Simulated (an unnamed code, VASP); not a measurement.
**ZnSe: VASP beside the unnamed code**

```
Zn Se
1.0
     3.58170    0.00000    0.00000
     0.00000    3.58170    0.00000
     0.00000    0.00000    3.58170
Zn Se
1 1
Direct
  0.50000 0.50000 0.50000
  0.00000 0.00000 0.00000
```

Alike in both runs: task relaxation of cell and atoms; functional PBE; k mesh 5 × 5 × 5; collinear spin.

|  | VASP | unnamed code |
| --- | --- | --- |
| version | VASP 6.6.1 | unnamed code |
| potentials or method | VASP PAW PBE potentials, release 64 (Zn, Se), cutoff 500 eV | PAW plane waves |
| occupations | fermi-dirac, width 0.1 eV | fermi-dirac |
| valence electrons in the cell | 18 | 28 |

```tsv
	VASP	unnamed code	unnamed code less VASP
gap on the k mesh at the Fermi level, each at its own relaxed structure (eV)	none	none	-
net moment per atom (μB)	0.00	0.00	0.000
relaxed volume (Å³/atom)	18.62	18.59	-0.033
relaxed cell length with the largest relative difference (Å)	3.340	3.338	-0.0020
```

A gap of «none» marks a metal or a gap that the smearing closes. VASP's potentials hold 18 valence electrons a cell and the unnamed code's 28, so a difference there can come from the potentials and not from the codes. The unnamed code's warnings: seeded moment not kept.

Noted on VASP's run: the volume moved by over 15 %.

Cost of the runs:

|  | VASP | unnamed code |
| --- | --- | --- |
| wall time | not given | 5.3 s |
| run on | 1 core | 1 thread |
| processor | Intel Xeon 6975P-C (Granite Rapids) | Intel Xeon 6975P-C (Granite Rapids) |
| launch command | `mpirun -np 1 vasp_std > vasp.out` | `dft run input.yaml --threads 1 --pin off --max-ram 2560MiB --backend cpu --events-out ev --progress --plain --runs-dir out` |

Each time is that of a single run on a host shared with other jobs, which can slow it. The unnamed code's time covers its whole relaxation, of 6 steps. The unnamed code was a development build. These times show the scale of the cost.
